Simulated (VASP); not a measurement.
# C (P6/mmm) in VASP: a series of runs

Runs on C. Level: LDA. Tasks: single point.

Everything below comes from runs of VASP 6.6.1. Logs are shortened: lines on timing, memory, paths and dates and some standing lists are left out, and cuts for length are marked.

**1. The cell of the first run**

It takes space group P6/mmm (No. 191, hexagonal). The conventional cell has a = 2.440 Å, b = 2.440 Å, c = 3.391 Å, α = 90.00°, β = 90.00°, γ = 120.00°. Within 1.9 Å of C (site symmetry -6m2) lie 3 C at 1.41 Å.

**2. Single point, LDA**

INCAR reads:

```
PREC = Accurate ; ENCUT = 520
EDIFF = 1E-6 ; ISMEAR = 0
SIGMA = 0.1 ; LREAL = F
LASPH = T ; NELM = 80
ALGO = Normal ; ISIF = 2
LWAVE = F ; LCHARG = T
GGA = CA ; LELF = T
LVHAR = T ; NBANDS = 11
```

KPOINTS reads:

```
Automatic mesh
0
Gamma
  18 18 6
```

POSCAR reads:

```
C
1.0
    2.4403138636      0.0000000000      0.0000000000
   -1.2201569318      2.1133737991      0.0000000000
    0.0000000000      0.0000000000      3.3906781177
C
2
Direct
    0.3333333333      0.6666666667      0.0000000000
    0.6666666667      0.3333333333      0.0000000000
```

Potentials or basis: VASP PAW LDA potentials, release 64 (C).

Started as:

```
cat potpaw_LDA.64/C/POTCAR > POTCAR
mpirun -np 1 vasp_std > vasp.out
```

OUTCAR:

```text
PREC = Accurate
   ENCUT = 520
   EDIFF = 1E-6
   ISMEAR = 0
   LREAL = F
   LASPH = T
   NELM = 80
   ISIF = 2
   GGA = CA

 ion  position               nearest neighbor table
   1  0.333  0.667  0.000-   2 1.41   2 1.41   2 1.41
   2  0.667  0.333  0.000-   1 1.41   1 1.41   1 1.41

  LATTYP: Found a hexagonal cell.
 ALAT       =     2.4403138636
 C/A-ratio  =     1.3894434516

  Lattice vectors:

 A1 = (   2.4403138636,   0.0000000000,   0.0000000000)
 A2 = (  -1.2201569318,   2.1133737991,   0.0000000000)
 A3 = (   0.0000000000,   0.0000000000,   3.3906781177)

Analysis of symmetry for initial positions (statically):
=====================================================================
 Subroutine PRICEL returns:
 Original cell was already a primitive cell.

 Routine SETGRP: Setting up the symmetry group for a
 hexagonal supercell.

 Subroutine GETGRP returns: Found 24 space group operations
 (whereof 24 operations were pure point group operations)
 out of a pool of 24 trial point group operations.

The static configuration has the point symmetry D_6h.

Analysis of symmetry for dynamics (positions and initial velocities):
=====================================================================
 Subroutine PRICEL returns:
 Original cell was already a primitive cell.

 Routine SETGRP: Setting up the symmetry group for a
 hexagonal supercell.

 Subroutine GETGRP returns: Found 24 space group operations
 (whereof 24 operations were pure point group operations)
 out of a pool of 24 trial point group operations.

The dynamic configuration has the point symmetry D_6h.

 Subroutine INISYM returns: Found 24 space group operations
 (whereof 24 operations are pure point group operations),
 and found     1 'primitive' translations

----------------------------------------------------------------------------------------

                                     Primitive cell

  volume of cell :      17.4867

  direct lattice vectors                    reciprocal lattice vectors
     2.440313864  0.000000000  0.000000000     0.409783354  0.236588530  0.000000000
    -1.220156932  2.113373799  0.000000000     0.000000000  0.473177060  0.000000000
     0.000000000  0.000000000  3.390678118     0.000000000  0.000000000  0.294926255

  length of vectors
     2.440313864  2.440313864  3.390678118     0.473177060  0.473177060  0.294926255

  position of ions in fractional coordinates (direct lattice)
     0.333333333  0.666666667  0.000000000
     0.666666667  0.333333333  0.000000000

  ion indices of the primitive-cell ions
   primitive index   ion index
                 1           1
                 2           2

----------------------------------------------------------------------------------------

 KPOINTS: Automatic mesh

Automatic generation of k-mesh.
 Grid dimensions read from file:
 generate k-points for:   18   18    6

 Generating k-lattice:

  Cartesian coordinates                     Fractional coordinates (reciprocal lattice)
     0.022765742  0.013143807  0.000000000     0.055555556  0.000000000  0.000000000
     0.000000000  0.026287614  0.000000000     0.000000000  0.055555556  0.000000000
     0.000000000  0.000000000  0.049154376     0.000000000  0.000000000  0.166666667

  Length of vectors
     0.026287614  0.026287614  0.049154376

  Shift w.r.t. Gamma in fractional coordinates (k-lattice)
     0.000000000  0.000000000  0.000000000

 Subroutine IBZKPT returns following result:
 ===========================================

 Found    148 irreducible k-points:

 Following reciprocal coordinates:
            Coordinates               Weight
  0.000000  0.000000  0.000000      1.000000
  0.055556  0.000000  0.000000      6.000000
  0.111111  0.000000  0.000000      6.000000
  0.166667  0.000000  0.000000      6.000000
  0.222222  0.000000  0.000000      6.000000
  0.277778 -0.000000  0.000000      6.000000
[... 16 lines left out ...]
  0.333333  0.111111  0.000000     12.000000
  0.388889  0.111111  0.000000     12.000000
 [... further k-points ...]
   k-points           NKPTS =    148   k-points in BZ     NKDIM =    148   number of bands    NBANDS=     11
   number of dos      NEDOS =    301   number of ions     NIONS =      2
   total plane-waves  NPLWV =   9072
   dimension x,y,z NGX =    18 NGY =   18 NGZ =   28
   dimension x,y,z NGXF=    36 NGYF=   36 NGZF=   56
   ions per type =               2
   NGX,Y,Z   is equivalent  to a cutoff of  12.26, 12.26, 13.73 a.u.
   NGXF,Y,Z  is equivalent  to a cutoff of  24.52, 24.52, 27.46 a.u.
 SYSTEM =  unknown system
   PREC   = accura    normal or accurate (medium, high low for compatibility)
   ISTART =      0    job   : 0-new  1-cont  2-samecut
   ICHARG =      2    charge: 1-file 2-atom 10-const
   ISPIN  =      1    spin polarized calculation?
   LNONCOLLINEAR =      F non collinear calculations
   LSORBIT =      F    spin-orbit coupling
   LASPH  =      T    aspherical Exc in radial PAW
   ENCUT  =  520.0 eV  38.22 Ry    6.18 a.u.   4.54  4.54  6.30*2*pi/ulx,y,z
   NELM   =     80;   NELMIN=  2; NELMDL= -5     # of ELM steps
   EDIFF  = 0.1E-05   stopping-criterion for ELM
   LREAL  =      F    real-space projection
   EDIFFG = 0.1E-04   stopping-criterion for IOM
   NSW    =      0    number of steps for IOM
   IBRION =     -1    ionic relax: 0-MD 1-quasi-New 2-CG
   NFREE  =      0    steps in history (QN), initial steepest desc. (CG)
   ISIF   =      2    stress and relaxation
   ISYM   =      2    0-nonsym 1-usesym 2-fastsym
   POTIM  = 0.5000    time-step for ionic-motion
   TEBEG  =    0.0;   TEEND  =   0.0 temperature during run
   PSTRESS=    0.0 pullay stress
   NELECT =       8.0000    total number of electrons
   NUPDOWN=      -1.0000    fix difference up-down
   EMIN   =  10.00;   EMAX   =-10.00  energy-range for DOS
   EFERMI =   0.00;   METHOD = LEGACY
   ISMEAR =     0;   SIGMA  =   0.10  broadening in eV -4-tet -1-fermi 0-gaus
   EFERMI_NEDOS =   21; number of points for ismear=-14 and -15
   IALGO  =     38    algorithm
   IMIX   =      4    mixing-type and parameters
     AMIX     =   0.40;   BMIX     =  1.00
     AMIX_MAG =   1.60;   BMIX_MAG =  1.00
  volume/ion in A,a.u.               =       8.74        59.00
  Fermi-wavevector in a.u.,A,eV,Ry     =   1.261446  2.383787 21.650214  1.591246
  Thomas-Fermi vector in A             =   2.394905
   LORBIT       =      0    0 simple, 1 ext, 2 COOP (PROOUT), +10 PAW based schemes
   GGA     = CA    functional components
   LHFCALC =     F    Hartree Fock is set to
   AEXX    =    0.0000 exact exchange contribution
   IVDW    =     0    specifies the selected vdW correction
   LEPSILON=     F    determine dielectric tensor
   LRPA    =     F    only Hartree local field effects (RPA)
 non-spin polarized calculation
 Gauss-broadening in eV      SIGMA  =   0.10
  energy-cutoff  :      520.00
  volume of cell :       17.49
 maximum number of plane-waves:       492
   NGX =  9   NGY =  9   NGZ = 13

 number of electron       7.9999998 magnetization

 Free energy of the ion-electron system (eV)
  ---------------------------------------------------
  ext. energy  EPLUGINS =         0.00000000
  ---------------------------------------------------
  free energy    TOTEN  =       -20.19918996 eV

  energy without entropy =      -20.19918834  energy(sigma->0) =      -20.19918915

 E-fermi :   4.6941     XC(G=0): -10.7356

 val. band max:        4.4476922766   @ k =   0.3333   0.2778   0.0000
 cond. band min:       4.9417225071   @ k =   0.3333   0.2778   0.5000
 fundamental gap:      0.4940302304
 Fermi energy:         4.6940767635

 k-point     1 :       0.0000    0.0000    0.0000
  band No.  band energies     occupation
      1     -15.0056      2.00000
      2      -2.1471      2.00000
      3       1.6576      2.00000
      4       1.6576      2.00000
      5       8.3215      0.00000
      6      13.1140      0.00000
      7      13.1140      0.00000
      8      16.5883      0.00000
      9      17.9873      0.00000
     10      26.8307      0.00000
     11      30.0090      0.00000

 k-point     2 :       0.0556    0.0000    0.0000
  band No.  band energies     occupation
      1     -14.9311      2.00000
      2      -2.0606      2.00000
      3       1.3617      2.00000
      4       1.4956      2.00000
      5       8.4121      0.00000
      6      13.1526      0.00000
      7      13.4381      0.00000
      8      16.3436      0.00000
      9      18.0941      0.00000
     10      27.0546      0.00000
     11      29.8197      0.00000

 k-point     3 :       0.1111    0.0000    0.0000
  band No.  band energies     occupation
      1     -14.7078      2.00000
      2      -1.8020      2.00000
      3       0.5461      2.00000
      4       1.0660      2.00000
      5       8.6848      0.00000
      6      13.2027      0.00000
      7      14.3506      0.00000
      8      15.6472      0.00000
      9      18.4339      0.00000
     10      27.6244      0.00000
     11      29.1555      0.00000

 k-point     4 :       0.1667    0.0000    0.0000
  band No.  band energies     occupation
      1     -14.3369      2.00000
      2      -1.3750      2.00000
      3      -0.6308      2.00000
      4       0.4892      2.00000
      5       9.1406      0.00000
      6      13.1638      0.00000
      7      14.5906      0.00000
      8      15.7177      0.00000
      9      18.9936      0.00000
     10      28.0635      0.00000
     11      28.1576      0.00000

 k-point     5 :       0.2222    0.0000    0.0000
  band No.  band energies     occupation
      1     -13.8202      2.00000
      2      -2.0144      2.00000
      3      -0.7868      2.00000
      4      -0.1226      2.00000
      5       9.7776      0.00000
      6      13.0220      0.00000
      7      13.2830      0.00000
      8      17.4021      0.00000
      9      19.6263      0.00000
     10      26.8519      0.00000
     11      27.8118      0.00000
[... 211 lines left out ...]
 k-point    21 :       0.2222    0.1111    0.0000
  band No.  band energies     occupation
      1     -12.9430      2.00000
      2      -3.4701      2.00000
      3      -1.5323      2.00000
      4       0.1956      2.00000
      5      10.8769      0.00000
      6      11.4951      0.00000
      7      13.9466      0.00000
      8      17.5564      0.00000
      9      21.6922      0.00000
     10      24.1547      0.00000
     11      26.6890      0.00000

 k-point    22 :       0.2778    0.1111    0.0000
  band No.  band energies     occupation
      1     -12.1489      2.00000
      2      -4.8775      2.00000
      3      -2.0491      2.00000
      4       1.0514      2.00000
      5      10.0973      0.00000
      6      11.8635      0.00000
      7      13.7952      0.00000
      8      18.4608      0.00000
      9      22.2352      0.00000
     10      23.0989      0.00000
     11      26.2675      0.00000

 k-point    23 :       0.3333    0.1111    0.0000
  band No.  band energies     occupation
      1     -11.2262      2.00000
      2      -6.2790      2.00000
      3      -2.4241      2.00000
      4       1.9786      2.00000
      5       8.7447      0.00000
      6      12.9805      0.00000
      7      13.6759      0.00000
      8      18.3010      0.00000
      9      22.3407      0.00000
     10      22.8669      0.00000
     11      26.7771      0.00000

 k-point    24 :       0.3889    0.1111    0.0000
  band No.  band energies     occupation
      1     -10.1980      2.00000
      2      -7.6085      2.00000
      3      -2.6515      2.00000
      4       2.8370      2.00000
      5       7.6152      0.00000
      6      13.4600      0.00000
      7      14.3861      0.00000
      8      17.1779      0.00000
      9      21.8869      0.00000
     10      23.8630      0.00000
     11      27.3832      0.00000

 [... further k-points ...]

------------------------ aborting loop because EDIFF is reached ----------------------------------------

  FORCE on cell =-STRESS in cart. coord.  units (eV):
  Direction    XX          YY          ZZ          XY          YZ          ZX
  --------------------------------------------------------------------------------------
  -------------------------------------------------------------------------------------
  Total        0.3544728      0.3544728      0.2025408      0.0000000     -0.0000000      0.0000000
  in kB       32.4776794     32.4776794     18.5572917      0.0000000     -0.0000000      0.0000000
  external PRESSURE =      27.8375501 kB  Pullay stress =       0.0000000 kB

 VOLUME and BASIS-vectors are now :
 -----------------------------------------------------------------------------
  energy-cutoff  :      520.00
  volume of cell :       17.49
      direct lattice vectors                 reciprocal lattice vectors
     2.440313864  0.000000000  0.000000000     0.409783354  0.236588530  0.000000000
    -1.220156932  2.113373799  0.000000000     0.000000000  0.473177060  0.000000000
     0.000000000  0.000000000  3.390678118     0.000000000  0.000000000  0.294926255

 POSITION                                       TOTAL-FORCE (eV/Angst)
 -----------------------------------------------------------------------------------
     -0.00000      1.40892      0.00000         0.000000     -0.000000      0.000000
      1.22016      0.70446      0.00000        -0.000000      0.000000      0.000000
 -----------------------------------------------------------------------------------
    total drift:                                0.000000     -0.000000      0.000000

  FREE ENERGIE OF THE ION-ELECTRON SYSTEM (eV)
  ---------------------------------------------------
  free  energy   TOTEN  =       -20.1991899590 eV

  energy  without entropy=      -20.1991883379  energy(sigma->0) =      -20.19918915
```

Run time: 40 s. Hardware: 1 thread of Intel Xeon 8259CL, shared host; peak memory 0.13 GiB.

Results:

```
Free energy            : -20.1992 eV
Pressure               : 2.8 GPa
Band gap on the k mesh : zero (bands 4 and 5 overlap by 1.30 eV)
```

Stress tensor (GPa, compression positive):
```
3.25 0.00 0.00
0.00 3.25 0.00
0.00 0.00 1.86
```

Levels at points of the mesh, in eV from the Fermi level:
```
           k point  band 1  band 2  band 3  band 4  band 5  band 6  band 7  band 8
(0.00, 0.00, 0.00)  -19.70   -6.84   -3.04   -3.04    3.63    8.42    8.42   11.89
(0.50, 0.00, 0.00)  -14.24  -13.44   -6.51   -1.72    2.55    7.56   10.82   10.94
(0.00, 0.00, 0.50)  -19.41   -8.79   -3.00   -3.00    8.51    8.51    9.73   11.51
(0.50, 0.00, 0.50)  -14.03  -13.26   -6.47   -3.11    0.77    7.95   13.00   16.80
```

**3. Single point, LDA**

This run uses another cell than the first one, of 8.27 Å³/atom.

INCAR reads:

```
PREC = Accurate
ENCUT = 520
EDIFF = 1E-6
ISMEAR = 0
SIGMA = 0.1
LREAL = False
LASPH = True
NELM = 60
ALGO = Normal
ISIF = 2
LWAVE = False
LCHARG = True
LELF = True
LVHAR = True
NBANDS = 11
```

KPOINTS reads:

```
Automatic mesh
0
Gamma
  24 24 12
```

POSCAR reads:

```
C
1.0
    2.4346642771      0.0000000000      0.0000000000
   -1.2173321386      2.1084811137      0.0000000000
    0.0000000000      0.0000000000      3.2215163675
C
2
Direct
    0.3333333333      0.6666666667      0.0000000000
    0.6666666667      0.3333333333      0.0000000000
```

Potentials or basis: VASP PAW LDA potentials, release 64 (C).

Started as:

```
cat potpaw_LDA.64/C/POTCAR > POTCAR
mpirun -np 1 vasp_std > vasp.out
```

Wall time 81 s (1 thread of Intel Xeon 8259CL, shared host); peak memory 0.16 GiB.

The run converged. Its results:

```
Free energy            : -20.1775 eV
Pressure               : 5.8 GPa
Band gap on the k mesh : zero (bands 4 and 5 overlap by 1.74 eV)
```

Stress tensor (GPa, compression positive):
```
6.32 0.00 0.00
0.00 6.32 0.00
0.00 0.00 4.88
```

Levels at points of the mesh, in eV from the Fermi level:
| k point | band 2 | band 3 | band 4 | band 5 | band 6 | band 7 |
| --- | --- | --- | --- | --- | --- | --- |
| (0.00, 0.00, 0.00) | -6.56 | -3.02 | -3.02 | 4.09 | 8.46 | 8.46 |
| (0.50, 0.00, 0.00) | -13.50 | -6.52 | -1.47 | 2.84 | 7.56 | 11.14 |
| (0.00, 0.00, 0.50) | -9.06 | -2.97 | -2.97 | 8.61 | 8.61 | 11.03 |
| (0.50, 0.00, 0.50) | -13.25 | -6.45 | -3.32 | 0.56 | 8.12 | 13.24 |

Caveat: the cell stands under pressure.

**4. Single point, LDA**

This run uses another cell than the first one, of 7.25 Å³/atom.

INCAR reads:

```
SYSTEM = C
PREC = Accurate
ENCUT = 520
EDIFF = 1E-6
ISMEAR = 0
SIGMA = 0.1
LREAL = .False.
LASPH = .True.
NELM = 100
ALGO = Normal
ISIF = 2
LWAVE = .False.
LCHARG = .True.
LELF = .True.
LVHAR = .True.
NBANDS = 11
```

KPOINTS reads:

```
regular mesh
0
Gamma
  24 24 14
  0 0 0
```

POSCAR reads:

```
C
1.0
    2.4112575283      0.0000000000      0.0000000000
   -1.2056287642      2.0882102746      0.0000000000
    0.0000000000      0.0000000000      2.8798063145
C
2
Direct
    0.3333333333      0.6666666667      0.0000000000
    0.6666666667      0.3333333333      0.0000000000
```

Started as:

```
cat potpaw_LDA.64/C/POTCAR > POTCAR
mpirun -np 1 vasp_std > vasp.out
```

It took 86 s on 1 thread of Intel Xeon 8259CL, shared host; peak memory 0.16 GiB.

The run converged. Its results:

```yaml
Free_energy: -20.0268 eV
Pressure: 21.0 GPa
Band_gap_on_the_k_mesh: zero (bands 4 and 5 overlap by 3.08 eV)
```

Stress tensor (GPa, compression positive):
```
21.49  0.00  0.00
 0.00 21.49  0.00
 0.00  0.00 19.87
```

Levels at points of the mesh, in eV from the Fermi level:
```tsv
k point	band 2	band 3	band 4	band 5	band 6	band 7
(0.00, 0.00, 0.00)	-5.81	-3.01	-3.01	5.48	8.59	8.59
(0.50, 0.00, 0.00)	-13.83	-6.63	-0.75	3.70	7.57	12.18
(0.00, 0.00, 0.50)	-9.91	-2.87	-2.87	8.93	8.93	11.55
(0.50, 0.00, 0.50)	-13.26	-6.43	-4.00	-0.03	8.73	13.75
```

Caveat: the cell stands under pressure.

**5. Single point, LDA**

This run uses another cell than the first one, of 6.48 Å³/atom.

INCAR reads:

```
PREC = Accurate ; ENCUT = 520
EDIFF = 1E-6 ; ISMEAR = 0
SIGMA = 0.1 ; LREAL = False
LASPH = True ; NELM = 100
ALGO = Normal ; ISIF = 2
LWAVE = False ; LCHARG = True
GGA = CA ; LELF = True
LVHAR = True ; NBANDS = 11
```

KPOINTS reads:

```
Automatic mesh
0
Gamma
  24 24 16
```

POSCAR reads:

```
C
1.0
    2.3892468493      0.0000000000      0.0000000000
   -1.1946234247      2.0691484674      0.0000000000
    0.0000000000      0.0000000000      2.6196186905
C
2
Direct
    0.3333333333      0.6666666667      0.0000000000
    0.6666666667      0.3333333333      0.0000000000
```

Started as:

```
cat potpaw_LDA.64/C/POTCAR > POTCAR
mpirun -np 1 vasp_std > vasp.out
```

Wall time 82 s (1 thread of Intel Xeon 8259CL, shared host); peak memory 0.16 GiB.

The run converged. Its results:

| Quantity | Value |
| --- | --- |
| Free energy | -19.7385 eV |
| Pressure | 41.1 GPa |
| Band gap on the k mesh | zero (bands 4 and 5 overlap by 4.71 eV) |

Stress tensor (GPa, compression positive):
```
41.70  0.00  0.00
 0.00 41.70  0.00
 0.00  0.00 39.85
```

Levels at points of the mesh, in eV from the Fermi level:
```
           k point  band 1  band 2  band 3  band 4  band 5  band 6  band 7  band 8  band 9
(0.00, 0.00, 0.00)  -20.82   -4.80   -3.03   -3.03    7.30    8.67    8.67   13.70   13.86
(0.50, 0.00, 0.00)  -14.95  -14.22   -6.77    0.21    4.77    7.47   13.46   13.52   21.63
(0.00, 0.00, 0.50)  -19.20  -10.77   -2.72   -2.72    9.31    9.31   11.43   16.27   17.97
(0.50, 0.00, 0.50)  -13.62  -13.18   -6.35   -4.73   -0.64    9.45   14.09   19.45   21.84
```

Caveat: the cell stands under pressure.

**6. Overview**

| cell | k mesh | gap on the mesh (eV) | pressure (GPa) |
| --- | --- | --- | --- |
| a = 2.440, b = 2.440, c = 3.391 Å, angles 90.0, 90.0, 120.0°, 2 atoms | 18 × 18 × 6 | none | 2.8 |
| a = 2.435, b = 2.435, c = 3.222 Å, angles 90.0, 90.0, 120.0°, 2 atoms | 24 × 24 × 12 | none | 5.8 |
| a = 2.411, b = 2.411, c = 2.880 Å, angles 90.0, 90.0, 120.0°, 2 atoms | 24 × 24 × 14 | none | 21.0 |
| a = 2.389, b = 2.389, c = 2.620 Å, angles 90.0, 90.0, 120.0°, 2 atoms | 24 × 24 × 16 | none | 41.1 |

Alike in all rows: task single point; level LDA; potentials or basis VASP PAW LDA potentials, release 64 (C); no spin polarisation; cutoff (eV) 520; smearing gaussian 0.1 eV.

Caveats: the cell stands under pressure (at least some runs).

Total energies depend on the potentials used, so only differences within one code and one set of settings carry meaning.

The gap in the log of VASP goes by the Fermi energy; the results here count the filled bands.